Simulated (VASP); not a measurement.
Write the native input for VASP 6.6.1 that does the following.

- Task: single point
- Functional: LDA
- Potentials or basis: VASP PAW LDA potentials, release 64 (Si)
- Cutoff: 500 eV
- k mesh: 12 × 12 × 12
- Occupations: gaussian, width 0.02 eV
- Spin: no spin polarisation
- Dipole correction: no
- Further INCAR settings: ALGO = Normal; EDIFF = 1e-06; NBANDS = 11

The structure of Si lies in POSCAR:

```
Si
1.0
    0.0000000000      2.6173944098      2.6173944098
    2.6173944098      0.0000000000      2.6173944098
    2.6173944098      2.6173944098      0.0000000000
Si
2
Direct
    0.7500000000      0.7500000000      0.7500000000
    0.5000000000      0.5000000000      0.5000000000
```

One way to write it, as run:

INCAR

```
SYSTEM = Si
PREC     = Accurate       ! precision mode
ENCUT    = 500            ! plane-wave cutoff, eV
EDIFF    = 1E-6           ! SCF threshold, eV
ISMEAR   = 0              ! smearing method
SIGMA    = 0.02           ! smearing width, eV
LREAL    = .FALSE.        ! projectors in reciprocal space
LASPH    = .TRUE.         ! aspherical terms in the spheres
NELM     = 120            ! most SCF steps
ALGO     = Normal         ! electronic algorithm
ISIF     = 2              ! what is computed and relaxed
LWAVE    = .FALSE.        ! write WAVECAR
LCHARG   = .FALSE.        ! write CHGCAR
NBANDS   = 11             ! bands
GGA_COMPAT= .FALSE.
```

KPOINTS

```
Automatic mesh
0
G
  12 12 12
  0 0 0
```

Potentials or basis: VASP PAW LDA potentials, release 64 (Si).

Run with:

```bash
$ cat potpaw_LDA.64/Si/POTCAR > POTCAR
$ mpirun -np 1 vasp_std > vasp.out
```

It gave:

```json
{
 "Pressure": "11.2 GPa",
 "Band gap on the k mesh": "0.26 eV (least direct gap 2.56 eV)"
}
```

Caveat: the cell stands under pressure.

It took 19 s on 1 thread of Intel Xeon 8481C (shared host), peak memory 0.14 GiB.
